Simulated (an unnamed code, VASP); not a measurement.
# RbGaAsO4: VASP beside the unnamed code

INCAR

```
  PREC = Accurate
  ENCUT = 520
  EDIFF = 1E-6
  ISMEAR = 0
  SIGMA = 0.1
  LREAL = False
  LASPH = True
  NELM = 60
  ALGO = Normal
  ISIF = 2
  LWAVE = False
  LCHARG = True
  GGA = PE
  LELF = True
  LVHAR = True
  NBANDS = 34
```

File KPOINTS:

```
Automatic mesh
0
Gamma
  4 4 4
```

Contents of POSCAR:

```
RbGaAsO4
1.0
    0.0000000000      3.9346380900      3.9346380900
    3.9346380900      0.0000000000      3.9346380900
    3.9346380900      3.9346380900      0.0000000000
Rb Ga As O
1 1 1 4
Direct
    0.0000000000      0.0000000000      0.0000000000
    0.2500000000      0.2500000000      0.2500000000
    0.5000000000      0.5000000000      0.5000000000
    0.3751452800      0.8745641600      0.3751452800
    0.3751452800      0.3751452800      0.3751452800
    0.8745641600      0.3751452800      0.3751452800
    0.3751452800      0.3751452800      0.8745641600
```

Input for the unnamed code:

```yaml
crystal:
  lattice:
    - [0.0, 3.93463809, 3.93463809]
    - [3.93463809, 0.0, 3.93463809]
    - [3.93463809, 3.93463809, 0.0]
  atoms:
    - { symbol: Rb, position: [0.0, 0.0, 0.0] }
    - { symbol: Ga, position: [0.25, 0.25, 0.25] }
    - { symbol: As, position: [0.5, 0.5, 0.5] }
    - { symbol: O, position: [0.37514528, 0.87456416, 0.37514528] }
    - { symbol: O, position: [0.37514528, 0.37514528, 0.37514528] }
    - { symbol: O, position: [0.87456416, 0.37514528, 0.37514528] }
    - { symbol: O, position: [0.37514528, 0.37514528, 0.87456416] }
basis:
  ecutwfc: 420
kpoints:
  mp_grid: { grid: [4, 4, 4] }
hamiltonian:
  xc: pbe
scf:
  occupations: { method: gaussian, width: 0.1 }
  lower_state_search: "off"
output:
  forces: true
  stress: true
  eigenvalues: true
```

Alike in both runs: task single point; functional PBE; k mesh 4 × 4 × 4; occupations gaussian, width 0.1 eV; no spin polarisation.

|  | VASP | unnamed code |
| --- | --- | --- |
| version | VASP 6.6.1 | unnamed code |
| potentials or method | VASP PAW PBE potentials, release 64 (Rb_sv, Ga_d, As, O) | scalar-relativistic, plane waves, PAW |
| plane-wave cutoff (eV) | 520 | 420 |
| valence electrons in the cell | 51 | 61 |

```csv
,VASP,unnamed code,unnamed code less VASP
gap on the k mesh at the Fermi level (eV),none,none,-
pressure (GPa),25.6,24.8,-0.72
rms of the force components (eV/Å),0.537,0.700,+0.1634
```

Atom by atom the forces differ by 0.163 eV/Å (rms over components). A gap of «none» marks a metal or a gap that the smearing closes. VASP's potentials hold 51 valence electrons a cell and the unnamed code's 61, so a difference there can come from the potentials and not from the codes.

Run times:

- unnamed code: 4.7 s of wall time on 1 thread of an Intel Xeon Platinum 8259CL (Skylake/Cascade Lake), started by `dft run input.yaml --threads 1 --pin off --max-ram 2048MiB --backend cpu --events-out ev --progress --plain --runs-dir out`.

Each time is that of a single run on a shared host, so it is rough. A time includes anything else that the run computed. The unnamed code was a development build.
